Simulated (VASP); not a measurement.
# Si18CN24 (a cell with a defect) in VASP: notebook

Si18CN24 (a cell with a defect) is run at these levels: PBE, r2SCAN; tasks: single point.

Everything below comes from runs of VASP 6.6.1. Logs are shortened: lines on timing, memory, paths and dates and some standing lists are left out, and cuts for length are marked.

## (1) The cell of the first run

The cell holds a defect, 43 atoms: a = 7.663 Å, b = 7.663 Å, c = 8.778 Å, α = 90.00°, β = 90.00°, γ = 120.00°.

## (2) Single point, PBE

INCAR

```
SYSTEM = Si18CN24
PREC = Accurate
ENCUT = 520
EDIFF = 1E-6
ISMEAR = -1
SIGMA = 0.01
LREAL = Auto
LASPH = .True.
NELM = 100
ALGO = Normal
ISIF = 2
LWAVE = .False.
LCHARG = .False.
GGA = PE
NBANDS = 125
```

KPOINTS

```
Automatic mesh
0
Gamma
  1 1 1
  0.25 0.25 0.25
```

POSCAR

```
Si18CN24
1.0
    7.6633883300      0.0000000000      0.0000000000
   -3.8316941700      6.6366889800      0.0000000000
    0.0000000000      0.0000000000      8.7784169900
Si N C
18 24 1
Direct
    0.2251156926      0.8223740809      0.2481821042
    0.4031374209      0.2317720485      0.0843699953
    0.8212501179      0.5918140826      0.0819234266
    0.1711277379      0.4066006420      0.2504211184
    0.5879519657      0.7675104281      0.2492635064
    0.7651583143      0.1736950464      0.0836641733
    0.2404766865      0.8372260651      0.5961929134
    0.4105768522      0.2436357956      0.4180167112
    0.8316247192      0.6159148052      0.4141272856
    0.1740249115      0.4089385548      0.5842020271
    0.5902626916      0.7688769227      0.5821084833
    0.7674363649      0.1788534921      0.4168079512
    0.2339747898      0.8265831074      0.9210549019
    0.4075446467      0.2363484269      0.7523161645
    0.8231442659      0.5939083498      0.7542030650
    0.1719171730      0.4061725671      0.9173554878
    0.5932157613      0.7693045456      0.9163513204
    0.7661755512      0.1739326648      0.7500140410
    0.3287202475      0.6674960983      0.2488832557
    0.6626397124      0.3317484075      0.0815160639
    0.9659076905      0.6650159459      0.2445148143
    0.2982504380      0.9712043188      0.0859038709
    0.6669163355      0.6996719319      0.0831675006
    0.3255061286      0.2990697629      0.2502232467
    0.0276107191      0.3304164180      0.0836828554
    0.6972245835      0.0299965842      0.2510506168
    0.3315552201      0.6707911149      0.5869173230
    0.6680468169      0.3393898685      0.4155731044
    0.9703845647      0.6590152127      0.5852035744
    0.2833382143      0.9667655090      0.4188764334
    0.6436698152      0.6823628490      0.4151075307
    0.3356247717      0.3087339193      0.5859377614
    0.0302212447      0.3331873780      0.4177373898
    0.6945121467      0.0308937183      0.5823325556
    0.3325761188      0.6662212156      0.9181673654
    0.6676621228      0.3358551240      0.7510376879
    0.9697833881      0.6726452021      0.9175783070
    0.3173315047      0.9774069599      0.7608618966
    0.6710110390      0.7028311880      0.7488456071
    0.3277190156      0.3007727206      0.9179620892
    0.0289674838      0.3317973777      0.7501447023
    0.7012907676      0.0302736802      0.9169032423
    0.0332095444     -0.1011276861      0.5145420872
```

Potentials or basis: VASP PAW PBE potentials, release 64 (Si, N, C).

Launch:

```sh
$ cat potpaw_PBE.64/Si/POTCAR potpaw_PBE.64/N/POTCAR potpaw_PBE.64/C/POTCAR > POTCAR
$ mpirun -np 1 vasp_std > vasp.out
```

OUTCAR:

```text
SYSTEM = Si18CN24
   PREC = Accurate
   ENCUT = 520
   EDIFF = 1E-6
   ISMEAR = -1
   LREAL = Auto
   LASPH = .True.
   NELM = 100
   ISIF = 2
   GGA = PE

 ion  position               nearest neighbor table
   1  0.225  0.822  0.248-  19 1.73  22 1.73  21 1.73  30 1.78  13 2.87   9 2.99   4 3.00   5 3.01
                             7 3.06   3 3.06   2 3.08
   2  0.403  0.232  0.084-  20 1.74  22 1.74  24 1.75  40 1.75  14 2.92   8 2.93   3 3.01   6 3.02
                            13 3.06  16 3.07   4 3.08   1 3.08
   3  0.821  0.592  0.082-  21 1.72  20 1.74  37 1.75  23 1.75  15 2.88   9 2.92   2 3.01   6 3.01
                             1 3.06  17 3.06  13 3.09   5 3.09
   4  0.171  0.407  0.250-  33 1.74  19 1.74  25 1.75  24 1.75  16 2.92  10 2.93   1 3.00   5 3.00
                            12 3.06   8 3.06   6 3.07   2 3.08
   5  0.588  0.768  0.249-  31 1.73  19 1.74  26 1.75  23 1.75  11 2.92  17 2.92   4 3.00   1 3.01
                             9 3.02   6 3.07   3 3.09  12 3.11
   6  0.765  0.174  0.084-  20 1.74  42 1.75  26 1.75  25 1.75  12 2.92  18 2.93   3 3.01   2 3.02
                            17 3.07   5 3.07   4 3.07  16 3.08
   7  0.240  0.837  0.596-  38 1.72  27 1.74  30 1.79  29 1.83  43 2.00  13 2.85  11 2.98  14 2.99
                             1 3.06  10 3.06  15 3.11   8 3.13
   8  0.411  0.244  0.418-  28 1.73  32 1.74  24 1.75  30 1.84   2 2.93  14 2.94  12 3.01  10 3.05
                             9 3.06   4 3.06   7 3.13
   9  0.832  0.616  0.414-  21 1.74  31 1.75  29 1.77  28 1.85  43 2.13   3 2.92  15 2.99   1 2.99
[... 30 lines left out ...]
  30  0.283  0.967  0.419-   1 1.78   7 1.79   8 1.84  43 1.91
  31  0.644  0.682  0.415-   5 1.73  11 1.74   9 1.75
  32  0.336  0.309  0.586-   8 1.74  14 1.75  10 1.75
  33  0.030  0.333  0.418-   4 1.74  10 1.75  12 1.75
  34  0.695  0.031  0.582-  11 1.75  18 1.75  12 1.75
  35  0.333  0.666  0.918-  13 1.74  16 1.74  17 1.74
  36  0.668  0.336  0.751-  15 1.72  14 1.74  18 1.75
  37  0.970  0.673  0.918-  15 1.73   3 1.75  13 1.76
  38  0.317  0.977  0.761-   7 1.72  13 1.73  14 1.75
  39  0.671  0.703  0.749-  15 1.74  17 1.76  11 1.76
  40  0.328  0.301  0.918-  14 1.74  16 1.74   2 1.75
  41  0.029  0.332  0.750-  10 1.75  16 1.75  18 1.76
  42  0.701  0.030  0.917-  17 1.74   6 1.75  18 1.75
  43  0.033  0.899  0.515-  29 1.76  30 1.91   7 2.00   9 2.13

  LATTYP: Found a hexagonal cell.
 ALAT       =     7.6633883300
 C/A-ratio  =     1.1455007383

  Lattice vectors:

 A1 = (   7.6633883300,   0.0000000000,   0.0000000000)
 A2 = (  -3.8316941700,   6.6366889800,   0.0000000000)
 A3 = (   0.0000000000,   0.0000000000,   8.7784169900)

Analysis of symmetry for initial positions (statically):
=====================================================================
 Subroutine PRICEL returns:
 Original cell was already a primitive cell.

 Routine SETGRP: Setting up the symmetry group for a
 hexagonal supercell.

 Subroutine GETGRP returns: Found  1 space group operations
 (whereof  1 operations were pure point group operations)
 out of a pool of 24 trial point group operations.

The static configuration has the point symmetry C_1 .

Analysis of symmetry for dynamics (positions and initial velocities):
=====================================================================
 Subroutine PRICEL returns:
 Original cell was already a primitive cell.

 Routine SETGRP: Setting up the symmetry group for a
 hexagonal supercell.

 Subroutine GETGRP returns: Found  1 space group operations
 (whereof  1 operations were pure point group operations)
 out of a pool of 24 trial point group operations.

The dynamic configuration has the point symmetry C_1 .

 Subroutine INISYM returns: Found  1 space group operations
 (whereof  1 operations are pure point group operations),
 and found     1 'primitive' translations

----------------------------------------------------------------------------------------

                                     Primitive cell

  volume of cell :     446.4661

  direct lattice vectors                    reciprocal lattice vectors
     7.663388330  0.000000000  0.000000000     0.130490582  0.075338772  0.000000000
    -3.831694170  6.636688980  0.000000000     0.000000000  0.150677545  0.000000000
     0.000000000  0.000000000  8.778416990     0.000000000  0.000000000  0.113915755

  length of vectors
     7.663388330  7.663388339  8.778416990     0.150677545  0.150677545  0.113915755

  position of ions in fractional coordinates (direct lattice)
     0.225115693  0.822374081  0.248182104
     0.403137421  0.231772048  0.084369995
     0.821250118  0.591814083  0.081923427
     0.171127738  0.406600642  0.250421118
     0.587951966  0.767510428  0.249263506
     0.765158314  0.173695046  0.083664173
[... 35 lines left out ...]
     0.701290768  0.030273680  0.916903242
     0.033209544  0.898872314  0.514542087

  ion indices of the primitive-cell ions
   primitive index   ion index
                 1           1
                 2           2
                 3           3
                 4           4
                 5           5
                 6           6
[... 35 lines left out ...]
                42          42
                43          43

----------------------------------------------------------------------------------------

 KPOINTS: Automatic mesh

Automatic generation of k-mesh.
 Grid dimensions read from file:
 generate k-points for:    1    1    1

 Generating k-lattice:

  Cartesian coordinates                     Fractional coordinates (reciprocal lattice)
     0.130490582  0.075338772  0.000000000     1.000000000  0.000000000  0.000000000
     0.000000000  0.150677545  0.000000000     0.000000000  1.000000000  0.000000000
     0.000000000  0.000000000  0.113915755     0.000000000  0.000000000  1.000000000

  Length of vectors
     0.150677545  0.150677545  0.113915755

  Shift w.r.t. Gamma in fractional coordinates (k-lattice)
     0.250000000  0.250000000  0.250000000

 Subroutine IBZKPT returns following result:
 ===========================================

 Found      6 irreducible k-points:

 Following reciprocal coordinates:
            Coordinates               Weight
  0.250000  0.250000  0.250000      2.000000
 -0.250000  0.500000  0.250000      2.000000
  0.500000  0.250000  0.250000      2.000000
 -0.250000 -0.250000  0.250000      2.000000
  0.250000  0.500000  0.250000      2.000000
  0.500000 -0.250000  0.250000      2.000000
   k-points           NKPTS =      6   k-points in BZ     NKDIM =      6   number of bands    NBANDS=    125
   number of dos      NEDOS =    301   number of ions     NIONS =     43
   total plane-waves  NPLWV = 252000
   dimension x,y,z NGX =    60 NGY =   60 NGZ =   70
   dimension x,y,z NGXF=   120 NGYF=  120 NGZF=  140
   ions per type =              18  24   1
   NGX,Y,Z   is equivalent  to a cutoff of  13.02, 13.02, 13.26 a.u.
   NGXF,Y,Z  is equivalent  to a cutoff of  26.03, 26.03, 26.51 a.u.
 SYSTEM =  Si18CN24
   PREC   = accura    normal or accurate (medium, high low for compatibility)
   ISTART =      0    job   : 0-new  1-cont  2-samecut
   ICHARG =      2    charge: 1-file 2-atom 10-const
   ISPIN  =      1    spin polarized calculation?
   LNONCOLLINEAR =      F non collinear calculations
   LSORBIT =      F    spin-orbit coupling
   LASPH  =      T    aspherical Exc in radial PAW
   ENCUT  =  520.0 eV  38.22 Ry    6.18 a.u.  14.25 14.25 16.32*2*pi/ulx,y,z
   NELM   =    100;   NELMIN=  2; NELMDL= -5     # of ELM steps
   EDIFF  = 0.1E-05   stopping-criterion for ELM
   LREAL  =      T    real-space projection
   EDIFFG = 0.1E-04   stopping-criterion for IOM
   NSW    =      0    number of steps for IOM
   IBRION =     -1    ionic relax: 0-MD 1-quasi-New 2-CG
   NFREE  =      0    steps in history (QN), initial steepest desc. (CG)
   ISIF   =      2    stress and relaxation
   ISYM   =      2    0-nonsym 1-usesym 2-fastsym
   POTIM  = 0.5000    time-step for ionic-motion
   TEBEG  =    0.0;   TEEND  =   0.0 temperature during run
   PSTRESS=    0.0 pullay stress
   NELECT =     196.0000    total number of electrons
   NUPDOWN=      -1.0000    fix difference up-down
   EMIN   =  10.00;   EMAX   =-10.00  energy-range for DOS
   EFERMI =   0.00;   METHOD = LEGACY
   ISMEAR =    -1;   SIGMA  =   0.01  broadening in eV -4-tet -1-fermi 0-gaus
   EFERMI_NEDOS =   21; number of points for ismear=-14 and -15
   IALGO  =     38    algorithm
   IMIX   =      4    mixing-type and parameters
     AMIX     =   0.40;   BMIX     =  1.00
     AMIX_MAG =   1.60;   BMIX_MAG =  1.00
  volume/ion in A,a.u.               =      10.38        70.07
  Fermi-wavevector in a.u.,A,eV,Ry     =   1.244221  2.351236 21.062970  1.548085
  Thomas-Fermi vector in A             =   2.378497
   LORBIT       =      0    0 simple, 1 ext, 2 COOP (PROOUT), +10 PAW based schemes
   GGA     = PE    functional components
   LHFCALC =     F    Hartree Fock is set to
   AEXX    =    0.0000 exact exchange contribution
   IVDW    =     0    specifies the selected vdW correction
   LEPSILON=     F    determine dielectric tensor
   LRPA    =     F    only Hartree local field effects (RPA)
 non-spin polarized calculation
  energy-cutoff  :      520.00
  volume of cell :      446.47
 maximum number of plane-waves:     12026
 NGX is ok and might be reduce to    60

 number of electron     195.9999999 magnetization

 Free energy of the ion-electron system (eV)
  ---------------------------------------------------
  ext. energy  EPLUGINS =         0.00000000
  ---------------------------------------------------
  free energy    TOTEN  =      -345.57499428 eV

  energy without entropy =     -345.57499428  energy(sigma->0) =     -345.57499428

 E-fermi :   8.1278     XC(G=0): -10.8557

 val. band max:        7.8356505100   @ k =   0.5000   0.2500   0.2500
 cond. band min:       9.9199372763   @ k =   0.5000   0.2500   0.2500
 fundamental gap:      2.0842867663
 Fermi energy:         8.1277533923

 k-point     1 :       0.2500    0.2500    0.2500
  band No.  band energies     occupation
      1     -11.2627      2.00000
      2     -10.7862      2.00000
      3     -10.4333      2.00000
      4     -10.3844      2.00000
      5     -10.1130      2.00000
      6      -9.8062      2.00000
[... 667 lines left out ...]
    109      12.3707      0.00000
    110      12.4631      0.00000
 [bands above 110 left out]

------------------------ aborting loop because EDIFF is reached ----------------------------------------

  FORCE on cell =-STRESS in cart. coord.  units (eV):
  Direction    XX          YY          ZZ          XY          YZ          ZX
  --------------------------------------------------------------------------------------
  -------------------------------------------------------------------------------------
  Total        5.0848515     -1.7671438      6.6514464     -0.0168979      0.8790570      2.3750252
  in kB       18.2473731     -6.3415289     23.8692171     -0.0606395      3.1545623      8.5229569
  external PRESSURE =      11.9250204 kB  Pullay stress =       0.0000000 kB

 VOLUME and BASIS-vectors are now :
 -----------------------------------------------------------------------------
  energy-cutoff  :      520.00
  volume of cell :      446.47
      direct lattice vectors                 reciprocal lattice vectors
     7.663388330  0.000000000  0.000000000     0.130490582  0.075338772  0.000000000
    -3.831694170  6.636688980  0.000000000     0.000000000  0.150677545  0.000000000
     0.000000000  0.000000000  8.778416990     0.000000000  0.000000000  0.113915755

 POSITION                                       TOTAL-FORCE (eV/Angst)
 -----------------------------------------------------------------------------------
     -1.42594      5.45784      2.17865        -0.083562     -0.070603     -0.019564
      2.20132      1.53820      0.74064        -0.038251      0.101319      0.012308
      4.02591      3.92769      0.71916         0.015392     -0.043257      0.010569
     -0.24655      2.69848      2.19830        -0.032098      0.009297      0.025462
      1.56484      5.09373      2.18814         0.015093     -0.088081      0.017075
      5.19816      1.15276      0.73444         0.093395      0.100451      0.003256
[... 35 lines left out ...]
      5.25826      0.20092      8.04896        -0.042556      0.080069      0.017002
     -3.18971      5.96554      4.51687         0.034882     -0.133429     -0.460232
 -----------------------------------------------------------------------------------
    total drift:                               -0.010719      0.000404      0.001487

  FREE ENERGIE OF THE ION-ELECTRON SYSTEM (eV)
  ---------------------------------------------------
  free  energy   TOTEN  =      -345.5749942805 eV

  energy  without entropy=     -345.5749942805  energy(sigma->0) =     -345.57499428
```

Run time: 8.2 min. Hardware: 1 thread of Intel Xeon 6975P-C (Granite Rapids), shared host; peak memory 0.64 GiB.

Results:

| Item | Value |
| --- | --- |
| Free energy | -345.5750 eV |
| Pressure | 1.2 GPa |
| Largest force | 0.480 eV/Å |
| Band gap on the k mesh | 2.08 eV |

Forces on the atoms (eV/Å):
```
Si  -0.084 -0.071 -0.020
Si  -0.038  0.101  0.012
Si   0.015 -0.043  0.011
Si  -0.032  0.009  0.025
Si   0.015 -0.088  0.017
Si   0.093  0.100  0.003
Si  -0.078 -0.202  0.043
Si   0.015  0.113 -0.021
Si   0.065  0.196  0.047
Si  -0.031 -0.013  0.004
Si   0.031 -0.087  0.034
Si   0.070  0.156 -0.004
Si  -0.118 -0.085  0.013
Si  -0.039  0.092  0.015
Si   0.068 -0.014 -0.022
Si  -0.027  0.015  0.014
Si   0.042 -0.085  0.016
Si   0.095  0.101 -0.019
N   -0.020 -0.005  0.014
N    0.022  0.010 -0.007
N    0.112  0.064 -0.012
N    0.038 -0.080 -0.014
N   -0.031  0.008  0.004
N    0.030 -0.009  0.021
N   -0.084 -0.104 -0.004
N   -0.055  0.096  0.033
N    0.005 -0.035  0.022
N    0.050  0.095 -0.017
N    0.227 -0.017  0.153
N   -0.097 -0.082  0.040
N   -0.079 -0.024 -0.004
N   -0.013 -0.015  0.032
N   -0.062 -0.105 -0.016
N   -0.037  0.117  0.028
N   -0.021  0.003 -0.003
N    0.035  0.007 -0.004
N    0.093  0.098  0.028
N   -0.111 -0.099 -0.030
N   -0.002  0.042 -0.028
N    0.033 -0.005  0.014
N   -0.090 -0.101  0.023
N   -0.043  0.080  0.017
C    0.035 -0.133 -0.460
```

## (3) Single point, PBE

INCAR

```
PREC = Accurate
ENCUT = 520
EDIFF = 1E-6
ISMEAR = -1
SIGMA = 0.01
LREAL = Auto
LASPH = T
NELM = 80
ALGO = Normal
ISIF = 2
LWAVE = F
LCHARG = F
GGA = PE
NBANDS = 125
```

KPOINTS is that of step 2.

POSCAR

```
Si18CN24
1.0
    7.6633883300      0.0000000000      0.0000000000
   -3.8316941700      6.6366889800      0.0000000000
    0.0000000000      0.0000000000      8.7784169900
Si N C
18 24 1
Direct
    0.2246347402      0.8196766515      0.2453106297
    0.4028624937      0.2316807379      0.0850391364
    0.8198519472      0.5890621079      0.0807295895
    0.1710467125      0.4057845724      0.2510675903
    0.5893418311      0.7682975676      0.2501132041
    0.7642700309      0.1730741042      0.0843087086
    0.2395428095      0.8265332331      0.5967336715
    0.4167008527      0.2508045812      0.4201481889
    0.8457069590      0.6320240428      0.4122802556
    0.1732937084      0.4050474579      0.5847972369
    0.5945046868      0.7701179030      0.5823857543
    0.7676700936      0.1817835676      0.4177656409
    0.2313344828      0.8258892373      0.9200022065
    0.4075031078      0.2357984538      0.7528113563
    0.8236855535      0.5944851434      0.7538334084
    0.1715101988      0.4053742775      0.9178684504
    0.5929075948      0.7690929943      0.9167688217
    0.7652436772      0.1739174464      0.7505309907
    0.3302047886      0.6672245774      0.2498670321
    0.6611909531      0.3301132548      0.0814056795
    0.9681523792      0.6564280793      0.2389632439
    0.2982246526      0.9712761920      0.0848701994
    0.6679920220      0.7004382779      0.0837261434
    0.3265759451      0.2992040166      0.2515101530
    0.0274308943      0.3275030677      0.0842572187
    0.6946912812      0.0305572554      0.2523956201
    0.3345447854      0.6674701818      0.5863248472
    0.6731057765      0.3451564488      0.4172302369
    0.9758893484      0.6627958630      0.5905044162
    0.2607580829      0.9618247923      0.4218948592
    0.6456039433      0.6828965488      0.4152380781
    0.3381778372      0.3105984032      0.5876330557
    0.0308328112      0.3318776888      0.4183814695
    0.6901270425      0.0310743807      0.5825730318
    0.3316472859      0.6662864590      0.9176957542
    0.6670320213      0.3354953060      0.7522889386
    0.9685171204      0.6701432014      0.9176189749
    0.3069422940      0.9748773853      0.7570127971
    0.6725017521      0.7042793499      0.7497602367
    0.3280318828      0.3008430870      0.9185797404
    0.0284852865      0.3293297315      0.7506155162
    0.6986625384      0.0297357614      0.9172862270
    0.0369175793     -0.0944546297      0.4805866485
```

Potentials or basis: VASP PAW PBE potentials, release 64 (Si, N, C).

Launch:

```sh
$ cat potpaw_PBE.64/Si/POTCAR potpaw_PBE.64/N/POTCAR potpaw_PBE.64/C/POTCAR > POTCAR
$ mpirun -np 1 vasp_std > vasp.out
```

Run time: 7.5 min. Hardware: 1 thread of Intel Xeon 6975P-C (Granite Rapids), shared host; peak memory 0.64 GiB.

It converged, with:

```yaml
Free_energy: -345.7305 eV
Pressure: 1.4 GPa
Largest_force: 0.152 eV/Å
Band_gap_on_the_k_mesh: 2.14 eV
```

Forces on the atoms (eV/Å):
```
Si  -0.079 -0.092 -0.006
Si  -0.032  0.089 -0.006
Si   0.020 -0.018  0.005
Si  -0.049  0.027  0.024
Si   0.034 -0.101  0.012
Si   0.102  0.105 -0.003
Si  -0.082 -0.098  0.030
Si  -0.046  0.071 -0.030
Si   0.000 -0.033 -0.038
Si  -0.037  0.024 -0.010
Si   0.044 -0.097  0.001
Si   0.121  0.091 -0.012
Si  -0.105 -0.091 -0.002
Si  -0.030  0.080  0.006
Si   0.047 -0.005 -0.028
Si  -0.033  0.015  0.006
Si   0.034 -0.093  0.017
Si   0.097  0.097 -0.021
N   -0.022 -0.007 -0.011
N    0.019  0.017 -0.003
N    0.067  0.075  0.039
N    0.027 -0.083 -0.023
N   -0.031  0.007 -0.010
N    0.054 -0.014  0.018
N   -0.089 -0.100 -0.015
N   -0.028  0.096  0.011
N   -0.031 -0.004  0.009
N    0.029 -0.022 -0.038
N    0.084  0.073  0.078
N    0.137 -0.060 -0.016
N   -0.053  0.038 -0.004
N    0.010 -0.015  0.001
N   -0.087 -0.081 -0.031
N   -0.038  0.122  0.020
N   -0.023 -0.008  0.003
N    0.035  0.007 -0.015
N    0.083  0.106 -0.005
N    0.022 -0.090  0.026
N   -0.034  0.018 -0.019
N    0.035 -0.013  0.004
N   -0.099 -0.088  0.010
N   -0.032  0.087  0.008
C   -0.039 -0.031  0.019
```

Stress tensor (GPa, compression positive):
```
 2.50 -0.58  0.62
-0.58 -1.12  0.53
 0.62  0.53  2.93
```

Levels at points of the mesh, in eV from the valence-band top:
```tsv
k point	band 95	band 96	band 97	band 98	band 99	band 100	band 101	band 102
(0.25, 0.25, 0.25)	-1.82	-1.56	-1.50	-0.05	2.18	3.26	3.61	3.69
```

(Continued in part 2 of 2.)
